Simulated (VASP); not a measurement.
# Fe: relaxation of cell and atoms with revPBE

Crystal: Fe.

```
Fe
1.0
     2.33426    0.00000    0.00000
     0.00000    2.33426    0.00000
     0.00000    0.00000    2.33426
Fe
1
Cartesian
  0.0000 0.0000 0.0000
```

```json
{
  "Program": "VASP 6.6.1",
  "Task": "relaxation of cell and atoms",
  "Functional": "revPBE",
  "Potentials or basis": "VASP PAW PBE potentials, release 64 (Fe_sv)",
  "Cutoff": "600 eV",
  "k mesh": "13 × 13 × 13",
  "Occupations": "fermi-dirac, width 0.1 eV",
  "Spin": "no spin polarisation",
  "Dipole correction": "no",
  "Second run": "valence_matched",
  "Further INCAR settings": "ALGO = Normal; EDIFF = 1e-07; IBRION = 2; EDIFFG = -0.01; NSW = 80; ISIF = 3"
}
```

```json
{
 "Relaxed volume": "11.73 Å³/atom",
 "Relaxed cell": "a = 2.272 Å, b = 2.272 Å, c = 2.272 Å, α = 90.00°, β = 90.00°, γ = 90.00°",
 "Space group after relaxing (to 0.05 Å)": "Pm-3m (No. 221)",
 "Energy gained by relaxing": "47.5 meV/atom",
 "Ionic steps": "4",
 "Pressure after relaxing": "0.0 GPa",
 "Band gap on the k mesh": "zero (band 8 reaches 13.91 eV, above the bottom of band 9 at 11.33 eV)"
}
```

Step by step:
| step | energy change (eV) | largest force (eV/Å) | pressure (GPa) | volume (Å³) |
| --- | --- | --- | --- | --- |
| 1 | 0.0000 | 0.0000 | -14.33 | 12.72 |
| 2 | 0.0185 | 0.0000 | 23.03 | 10.74 |
| 3 | -0.0475 | 0.0000 | -0.34 | 11.75 |
| 4 | -0.0475 | 0.0000 | 0.04 | 11.73 |

Final structure:
```cif
data_structure
_symmetry_space_group_name_H-M 'P 1'
_symmetry_Int_Tables_number 1
_cell_length_a 2.2722
_cell_length_b 2.2722
_cell_length_c 2.2722
_cell_angle_alpha 90.000
_cell_angle_beta 90.000
_cell_angle_gamma 90.000
_cell_volume 11.73
loop_
_atom_site_label
_atom_site_type_symbol
_atom_site_fract_x
_atom_site_fract_y
_atom_site_fract_z
_atom_site_occupancy
Fe1 Fe 0.00000 0.00000 0.00000 1
```

Levels at points of the mesh, in eV from the Fermi level:
| k point | band 5 | band 6 | band 7 | band 8 | band 9 | band 10 | band 11 | band 12 |
| --- | --- | --- | --- | --- | --- | --- | --- | --- |
| (0.00, 0.00, 0.00) | -8.31 | -3.77 | -3.77 | 0.97 | 0.97 | 0.97 | 20.41 | 20.41 |

Run time: 29 s on 1 thread of Intel(R) Xeon(R) 6975P-C (Granite Rapids), with other jobs on the host, peak memory 0.13 GiB.

Caveat: the PAW data sets were made with another functional, which shifts forces and pressure a little; the run has no spin polarisation. Spin polarisation is off, so any magnetic state and its effect on volume and gap are missing.
